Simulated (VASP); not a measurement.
Wanted: the native input for a VASP 6.6.1 run.

| Item | Value |
| --- | --- |
| Task | single point |
| Functional | PBE |
| Potentials or basis | VASP PAW PBE potentials, release 64 (Pt, S) |
| Cutoff | 500 eV |
| k mesh | 6 × 6 × 4 |
| Occupations | gaussian, width 0.05 eV |
| Spin | collinear spin |
| Starting moments | [1.23, 0.9, 0.9] μB |
| Fixed moment | 3.6 μB |
| Hubbard terms | Pt d U = 1.0 eV |
| Dipole correction | no |
| Further INCAR settings | ALGO = Normal; EDIFF = 1e-06; NBANDS = 22 |

The structure of PtS2 lies in POSCAR:

```
PtS2
1.0
    3.5431995400      0.0000000000      0.0000000000
   -1.7715997700      3.0685008100      0.0000000000
    0.0000000000      0.0000000000      5.0388000900
Pt S
1 2
Direct
    0.0000000000      0.0000000000      0.0000000000
    0.3333333333      0.6666666667      0.2500000000
    0.6666666667      0.3333333333      0.7500000000
```

The input as run:

INCAR

```
PREC = Accurate
ENCUT = 500
EDIFF = 1E-6
ISMEAR = 0
SIGMA = 0.05
LREAL = F
LASPH = T
NELM = 200
ALGO = Normal
ISIF = 2
LWAVE = F
LCHARG = F
ISPIN = 2
MAGMOM = 1.23 0.9 0.9
LORBIT = 11
NUPDOWN = 3.6
LMAXMIX = 4
LDAU = T
LDAUTYPE = 2
LDAUL = 2 -1
LDAUU = 1 0
LDAUJ = 0 0
LDAUPRINT = 1
GGA = PE
NBANDS = 22
GGA_COMPAT = F
```

KPOINTS

```
regular mesh
0
Gamma
  6 6 4
```

Potentials or basis: VASP PAW PBE potentials, release 64 (Pt, S).

Run with:

```bash
$ cat potpaw_PBE.64/Pt/POTCAR potpaw_PBE.64/S/POTCAR > POTCAR
$ mpirun -np 1 vasp_std > vasp.out
```

It gave:

- Pressure: 17.5 GPa
- Largest force: 1.484 eV/Å
- Net moment: 3.60 μB per cell
- Site moments: Pt +1.27; S +0.75 μB
- Valence electrons inside the program's atomic spheres: Pt 9.46; S 3.61

Caveat: the cell stands under pressure; the total moment is fixed, so each spin has its own Fermi level and the state may be an excited one; forces of over 1 eV/Å act on the atoms, so gaps and moduli don't describe the material at rest.

Run time: 38 s on 1 thread of Intel(R) Xeon(R) Processor (Emerald Rapids) (shared host), peak memory 0.22 GiB.
